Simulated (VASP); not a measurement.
# Al3C: single point with PBE

The system is Al3C, a slab with vacuum.

```
Al C
1.0
     2.85676    0.00000    0.00000
    -1.42838    2.47403    0.00000
     0.00000    0.00000   20.10138
Al C
3 1
Direct
  0.66667 0.33333 0.19899
  0.33333 0.66667 0.31345
  0.00000 0.00000 0.42790
  0.16667 0.66667 0.49758
```

- Program: VASP 6.6.1
- Task: single point
- Functional: PBE
- Potentials or basis: VASP PAW PBE potentials, release 64 (Al, C)
- Cutoff: 520 eV
- k mesh: 9 × 9 × 1
- Occupations: gaussian, width 0.1 eV
- Spin: no spin polarisation

| Item | Value |
| --- | --- |
| Largest force | 1.898 eV/Å |
| Band gap on the k mesh | zero (an odd number of electrons rules out a gap without spin polarisation) |

Forces on the atoms (eV/Å):
```
Al   0.003  0.003 -0.175
Al   0.023 -0.002  0.039
Al  -1.491  1.168  0.109
C    1.466 -1.170  0.028
```

Levels at points of the mesh, in eV from the Fermi level:
| k point | band 4 | band 5 | band 6 | band 7 | band 8 | band 9 |
| --- | --- | --- | --- | --- | --- | --- |
| (0.00, 0.00, 0.00) | -5.08 | -2.31 | 0.66 | 2.09 | 2.73 | 3.47 |

Wall time 3.1 min on 1 thread of Intel(R) Xeon(R) Processor (Emerald Rapids), with other jobs on the host, peak memory 0.3 GiB.
